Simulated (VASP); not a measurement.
# GaN (Fm-3m) in VASP: single point with LDA

Aim: the single point of GaN with LDA.

Program: VASP 6.6.1. These are calculated values, not measurements. Logs are shortened: lines on timing, memory, paths and dates and some standing lists are left out, and cuts for length are marked.

### Step 1. The cell of the first run

It takes space group Fm-3m (No. 225, cubic). Conventional cell: a = 4.163 Å, b = 4.163 Å, c = 4.163 Å, α = 90.00°, β = 90.00°, γ = 90.00°. Within 2.8 Å of Ga (site symmetry m-3m) lie 6 N at 2.08 Å. N (site symmetry m-3m) has 6 Ga at 2.08 Å within 2.8 Å.

### Step 2. Single point, LDA (9.02 Å³/atom)

Input file INCAR:

```
SYSTEM = GaN
PREC = Accurate ; ENCUT = 1330
EDIFF = 1E-6 ; ISMEAR = 0
SIGMA = 0.03 ; LREAL = .False.
LASPH = .True. ; NELM = 120
ALGO = Normal ; ISIF = 2
LWAVE = .False. ; LCHARG = .True.
LELF = .True. ; LVHAR = .True.
NBANDS = 16 ; GGA_COMPAT = .False.
```

Input file KPOINTS:

```
regular mesh
0
Gamma
  12 12 12
  0 0 0
```

Input file POSCAR:

```
GaN
1.0
    0.0000000000      2.0814829907      2.0814829907
    2.0814829907      0.0000000000      2.0814829907
    2.0814829907      2.0814829907      0.0000000000
Ga N
1 1
Direct
    0.0000000000      0.0000000000      0.0000000000
    0.5000000000      0.5000000000      0.5000000000
```

Potentials or basis: VASP PAW LDA potentials, release 64 (Ga_d, N_h).

The run is started by

```
cat potpaw_LDA.64/Ga_d/POTCAR potpaw_LDA.64/N_h/POTCAR > POTCAR
mpirun -np 1 vasp_std > vasp.out
```

OUTCAR:

```text
SYSTEM = GaN
   PREC = Accurate
   ENCUT = 1330
   EDIFF = 1E-6
   ISMEAR = 0
   LREAL = .False.
   LASPH = .True.
   NELM = 120
   ISIF = 2

 ion  position               nearest neighbor table
   1  0.000  0.000  0.000-   2 2.08   2 2.08   2 2.08   2 2.08   2 2.08   2 2.08
   2  0.500  0.500  0.500-   1 2.08   1 2.08   1 2.08   1 2.08   1 2.08   1 2.08

  LATTYP: Found a face centered cubic cell.
 ALAT       =     4.1629659814

  Lattice vectors:

 A1 = (   0.0000000000,   2.0814829907,   2.0814829907)
 A2 = (   2.0814829907,   0.0000000000,   2.0814829907)
 A3 = (   2.0814829907,   2.0814829907,   0.0000000000)

Analysis of symmetry for initial positions (statically):
=====================================================================
 Subroutine PRICEL returns:
 Original cell was already a primitive cell.

 Routine SETGRP: Setting up the symmetry group for a
 face centered cubic supercell.

 Subroutine GETGRP returns: Found 48 space group operations
 (whereof 48 operations were pure point group operations)
 out of a pool of 48 trial point group operations.

The static configuration has the point symmetry O_h .

Analysis of symmetry for dynamics (positions and initial velocities):
=====================================================================
 Subroutine PRICEL returns:
 Original cell was already a primitive cell.

 Routine SETGRP: Setting up the symmetry group for a
 face centered cubic supercell.

 Subroutine GETGRP returns: Found 48 space group operations
 (whereof 48 operations were pure point group operations)
 out of a pool of 48 trial point group operations.

The dynamic configuration has the point symmetry O_h .

 Subroutine INISYM returns: Found 48 space group operations
 (whereof 48 operations are pure point group operations),
 and found     1 'primitive' translations

----------------------------------------------------------------------------------------

                                     Primitive cell

  volume of cell :      18.0363

  direct lattice vectors                    reciprocal lattice vectors
     0.000000000  2.081482991  2.081482991    -0.240213349  0.240213349  0.240213349
     2.081482991  0.000000000  2.081482991     0.240213349 -0.240213349  0.240213349
     2.081482991  2.081482991  0.000000000     0.240213349  0.240213349 -0.240213349

  length of vectors
     2.943661475  2.943661475  2.943661475     0.416061725  0.416061725  0.416061725

  position of ions in fractional coordinates (direct lattice)
     0.000000000  0.000000000  0.000000000
     0.500000000  0.500000000  0.500000000

  ion indices of the primitive-cell ions
   primitive index   ion index
                 1           1
                 2           2

----------------------------------------------------------------------------------------

 KPOINTS: regular mesh

Automatic generation of k-mesh.
 Grid dimensions read from file:
 generate k-points for:   12   12   12

 Generating k-lattice:

  Cartesian coordinates                     Fractional coordinates (reciprocal lattice)
    -0.020017779  0.020017779  0.020017779     0.083333333  0.000000000  0.000000000
     0.020017779 -0.020017779  0.020017779     0.000000000  0.083333333  0.000000000
     0.020017779  0.020017779 -0.020017779     0.000000000  0.000000000  0.083333333

  Length of vectors
     0.034671810  0.034671810  0.034671810

  Shift w.r.t. Gamma in fractional coordinates (k-lattice)
     0.000000000  0.000000000  0.000000000

 Subroutine IBZKPT returns following result:
 ===========================================

 Found     72 irreducible k-points:

 Following reciprocal coordinates:
            Coordinates               Weight
  0.000000  0.000000  0.000000      1.000000
  0.083333  0.000000  0.000000      8.000000
  0.166667  0.000000  0.000000      8.000000
  0.250000  0.000000  0.000000      8.000000
  0.333333  0.000000  0.000000      8.000000
  0.416667  0.000000  0.000000      8.000000
[... 16 lines left out ...]
  0.500000  0.166667  0.000000     24.000000
 -0.416667  0.166667  0.000000     24.000000
 [... further k-points ...]
   k-points           NKPTS =     72   k-points in BZ     NKDIM =     72   number of bands    NBANDS=     16
   number of dos      NEDOS =    301   number of ions     NIONS =      2
   total plane-waves  NPLWV =  46656
   dimension x,y,z NGX =    36 NGY =   36 NGZ =   36
   dimension x,y,z NGXF=    72 NGYF=   72 NGZF=   72
   ions per type =               1   1
   NGX,Y,Z   is equivalent  to a cutoff of  20.33, 20.33, 20.33 a.u.
   NGXF,Y,Z  is equivalent  to a cutoff of  40.66, 40.66, 40.66 a.u.
 SYSTEM =  GaN
   PREC   = accura    normal or accurate (medium, high low for compatibility)
   ISTART =      0    job   : 0-new  1-cont  2-samecut
   ICHARG =      2    charge: 1-file 2-atom 10-const
   ISPIN  =      1    spin polarized calculation?
   LNONCOLLINEAR =      F non collinear calculations
   LSORBIT =      F    spin-orbit coupling
   LASPH  =      T    aspherical Exc in radial PAW
   ENCUT  = 1330.0 eV  97.75 Ry    9.89 a.u.   8.75  8.75  8.75*2*pi/ulx,y,z
   NELM   =    120;   NELMIN=  2; NELMDL= -5     # of ELM steps
   EDIFF  = 0.1E-05   stopping-criterion for ELM
   LREAL  =      F    real-space projection
   EDIFFG = 0.1E-04   stopping-criterion for IOM
   NSW    =      0    number of steps for IOM
   IBRION =     -1    ionic relax: 0-MD 1-quasi-New 2-CG
   NFREE  =      0    steps in history (QN), initial steepest desc. (CG)
   ISIF   =      2    stress and relaxation
   ISYM   =      2    0-nonsym 1-usesym 2-fastsym
   POTIM  = 0.5000    time-step for ionic-motion
   TEBEG  =    0.0;   TEEND  =   0.0 temperature during run
   PSTRESS=    0.0 pullay stress
   NELECT =      18.0000    total number of electrons
   NUPDOWN=      -1.0000    fix difference up-down
   EMIN   =  10.00;   EMAX   =-10.00  energy-range for DOS
   EFERMI =   0.00;   METHOD = LEGACY
   ISMEAR =     0;   SIGMA  =   0.03  broadening in eV -4-tet -1-fermi 0-gaus
   EFERMI_NEDOS =   21; number of points for ismear=-14 and -15
   IALGO  =     38    algorithm
   IMIX   =      4    mixing-type and parameters
     AMIX     =   0.40;   BMIX     =  1.00
     AMIX_MAG =   1.60;   BMIX_MAG =  1.00
  volume/ion in A,a.u.               =       9.02        60.86
  Fermi-wavevector in a.u.,A,eV,Ry     =   1.635998  3.091588 36.415855  2.676490
  Thomas-Fermi vector in A             =   2.727378
   LORBIT       =      0    0 simple, 1 ext, 2 COOP (PROOUT), +10 PAW based schemes
   GGA     = CA    functional components
   LHFCALC =     F    Hartree Fock is set to
   AEXX    =    0.0000 exact exchange contribution
   IVDW    =     0    specifies the selected vdW correction
   LEPSILON=     F    determine dielectric tensor
   LRPA    =     F    only Hartree local field effects (RPA)
 non-spin polarized calculation
 Gauss-broadening in eV      SIGMA  =   0.03
  energy-cutoff  :     1330.00
  volume of cell :       18.04
 maximum number of plane-waves:      2012
   NGX = 17   NGY = 17   NGZ = 17

 number of electron      18.0000000 magnetization

 Free energy of the ion-electron system (eV)
  ---------------------------------------------------
  ext. energy  EPLUGINS =         0.00000000
  ---------------------------------------------------
  free energy    TOTEN  =       -13.08091030 eV

  energy without entropy =      -13.08091030  energy(sigma->0) =      -13.08091030

 E-fermi :   8.8649     XC(G=0): -13.7610

 val. band max:        8.6641966770   @ k =  -0.1667   0.1667   0.0000
 cond. band min:       9.3690408527   @ k =   0.5000   0.5000   0.0000
 fundamental gap:      0.7048441757
 Fermi energy:         8.8648715291

 k-point     1 :       0.0000    0.0000    0.0000
  band No.  band energies     occupation
      1      -9.0096      2.00000
      2      -5.4298      2.00000
      3      -5.4298      2.00000
      4      -5.4298      2.00000
      5      -5.3198      2.00000
      6      -5.3198      2.00000
[... 8 lines left out ...]
     15      24.8455      0.00000
     16      24.8455      0.00000

 k-point     2 :       0.0833    0.0000    0.0000
  band No.  band energies     occupation
      1      -8.8656      2.00000
      2      -5.4366      2.00000
      3      -5.4213      2.00000
      4      -5.4213      2.00000
      5      -5.3313      2.00000
      6      -5.3313      2.00000
[... 8 lines left out ...]
     15      24.8364      0.00000
     16      24.8364      0.00000

 k-point     3 :       0.1667    0.0000    0.0000
  band No.  band energies     occupation
      1      -8.4425      2.00000
      2      -5.4549      2.00000
      3      -5.4281      2.00000
      4      -5.4281      2.00000
      5      -5.3318      2.00000
      6      -5.3318      2.00000
[... 8 lines left out ...]
     15      25.5233      0.00000
     16      25.5233      0.00000

 k-point     4 :       0.2500    0.0000    0.0000
  band No.  band energies     occupation
      1      -7.7726      2.00000
      2      -5.4837      2.00000
      3      -5.4837      2.00000
      4      -5.4797      2.00000
      5      -5.2851      2.00000
      6      -5.2851      2.00000
[... 8 lines left out ...]
     15      26.8270      0.00000
     16      26.8270      0.00000
[... 324 lines left out ...]
 k-point    22 :       0.4167    0.1667    0.0000
  band No.  band energies     occupation
      1      -6.8140      2.00000
      2      -5.5611      2.00000
      3      -5.4602      2.00000
      4      -5.3936      2.00000
      5      -5.1670      2.00000
      6      -4.7613      2.00000
[... 8 lines left out ...]
     15      29.9973      0.00000
     16      32.4061      0.00000

 k-point    23 :       0.5000    0.1667    0.0000
  band No.  band energies     occupation
      1      -6.5044      2.00000
      2      -5.5902      2.00000
      3      -5.5126      2.00000
      4      -5.3611      2.00000
      5      -5.1578      2.00000
      6      -4.3049      2.00000
[... 8 lines left out ...]
     15      30.0367      0.00000
     16      32.5417      0.00000

 k-point    24 :      -0.4167    0.1667    0.0000
  band No.  band energies     occupation
      1      -6.3988      2.00000
      2      -5.6045      2.00000
      3      -5.5448      2.00000
      4      -5.3621      2.00000
      5      -5.1808      2.00000
      6      -4.2329      2.00000
[... 8 lines left out ...]
     15      29.7641      0.00000
     16      30.3629      0.00000

 [... further k-points ...]

------------------------ aborting loop because EDIFF is reached ----------------------------------------

  FORCE on cell =-STRESS in cart. coord.  units (eV):
  Direction    XX          YY          ZZ          XY          YZ          ZX
  --------------------------------------------------------------------------------------
  -------------------------------------------------------------------------------------
  Total        0.5322851      0.5322851      0.5322851     -0.0000000     -0.0000000      0.0000000
  in kB       47.2831360     47.2831360     47.2831360     -0.0000000     -0.0000000      0.0000000
  external PRESSURE =      47.2831360 kB  Pullay stress =       0.0000000 kB

 VOLUME and BASIS-vectors are now :
 -----------------------------------------------------------------------------
  energy-cutoff  :     1330.00
  volume of cell :       18.04
      direct lattice vectors                 reciprocal lattice vectors
     0.000000000  2.081482991  2.081482991    -0.240213349  0.240213349  0.240213349
     2.081482991  0.000000000  2.081482991     0.240213349 -0.240213349  0.240213349
     2.081482991  2.081482991  0.000000000     0.240213349  0.240213349 -0.240213349

 POSITION                                       TOTAL-FORCE (eV/Angst)
 -----------------------------------------------------------------------------------
      0.00000      0.00000      0.00000        -0.000000      0.000000     -0.000000
      2.08148      2.08148      2.08148         0.000000     -0.000000      0.000000
 -----------------------------------------------------------------------------------
    total drift:                                0.000000      0.000000      0.000000

  FREE ENERGIE OF THE ION-ELECTRON SYSTEM (eV)
  ---------------------------------------------------
  free  energy   TOTEN  =       -13.0809103008 eV

  energy  without entropy=      -13.0809103008  energy(sigma->0) =      -13.08091030
```

It took 80 s on 1 thread of AMD EPYC 7R43 (Zen 3), shared host; peak memory 0.2 GiB.

Results:

```yaml
Free_energy: -13.0809 eV
Pressure: 4.7 GPa
Band_gap_on_the_k_mesh: 0.70 eV (least direct gap 3.43 eV)
```

Caveat: the cell stands under pressure.
